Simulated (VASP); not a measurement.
Si3As2:

```
Si As
1.0
     3.80000    0.00000    0.00000
    -1.90000    3.29090    0.00000
     0.00000    0.00000   16.60000
Si As
6 4
Direct
  0.00000 0.00000 0.07080
  0.33333 0.66667 0.11780
  0.33333 0.66667 0.25930
  0.00000 0.00000 0.92920
  0.66667 0.33333 0.88220
  0.66667 0.33333 0.74070
  0.33333 0.66667 0.68100
  0.66667 0.33333 0.31900
  0.33333 0.66667 0.46300
  0.66667 0.33333 0.53700
```

```yaml
Program: VASP 6.6.1
Task: relaxation of cell and atoms
Functional: PBE
Potentials_or_basis: VASP PAW PBE potentials, release 64 (Si, As_d)
Cutoff: 510 eV
k_mesh: 5 × 5 × 1
Occupations: gaussian, width 0.2 eV
Spin: no spin polarisation
```

At the start: pressure 3.7 GPa; volume 20.76 Å³/atom.

Problem. Where does the relaxation end?

Solution. Over 15 steps the energy falls by 64.7 meV/atom and the volume is 22.79 Å³/atom (+9.8 %); space group P-3m1 (No. 164, to 0.1 Å) before and after.

The path:
```csv
step,energy change (eV),largest force (eV/Å),pressure (GPa),volume (Å³)
1,0.0000,0.7552,3.66,207.59
2,-0.2147,0.5684,-1.80,222.12
3,-0.2217,0.4891,-1.05,219.85
4,-0.3154,0.5034,-0.53,218.68
5,-0.3569,0.5364,0.13,217.35
6,-0.4163,0.3958,0.32,217.50
7,-0.4525,0.7678,0.72,217.72
8,-0.4803,0.6912,0.59,218.53
9,-0.5440,0.4614,0.26,220.98
10,-0.5886,0.5009,-0.28,225.92
11,-0.6171,0.2988,-0.10,226.17
12,-0.6349,0.3551,0.19,226.54
13,-0.6441,0.0903,0.02,227.41
14,-0.6452,0.1206,-0.06,227.84
15,-0.6472,0.0648,0.03,227.89
```

Final structure:
```xyz
10
Lattice="3.7812 0.0000 0.0000 -1.8906 3.2746 0.0000 0.0000 0.0000 18.4049" Properties=species:S:1:pos:R:3 pbc="T T T"
Si    3.7812    0.0000    1.1809
Si    0.0000    2.1831    1.9984
Si    0.0000    2.1831    4.3563
Si    0.0000    0.0000   17.2240
Si    1.8906    1.0915   16.4064
Si    1.8906    1.0915   14.0486
As    0.0000    2.1831   12.9816
As    1.8906    1.0915    5.4232
As    0.0000    2.1831    8.5369
As    1.8906    1.0915    9.8680
```

Caveat: the k points lie up to 0.38 Å⁻¹ apart in the final cell; this functional lacks dispersion, which binds layers or chains, so the pressure and a relaxed spacing across them are unreliable; the relaxation stopped at a loose force limit of 0.08 eV/Å, so its end isn't a converged minimum.

Time and hardware: the PBE cell relaxation behind this (10 atoms in its input) took 11 min of wall time on one MPI rank of Intel Xeon Platinum 8259CL (Skylake/Cascade Lake). Command: `mpirun -np 1 vasp_std > vasp.out`. The host was shared with other jobs, which can slow a run.
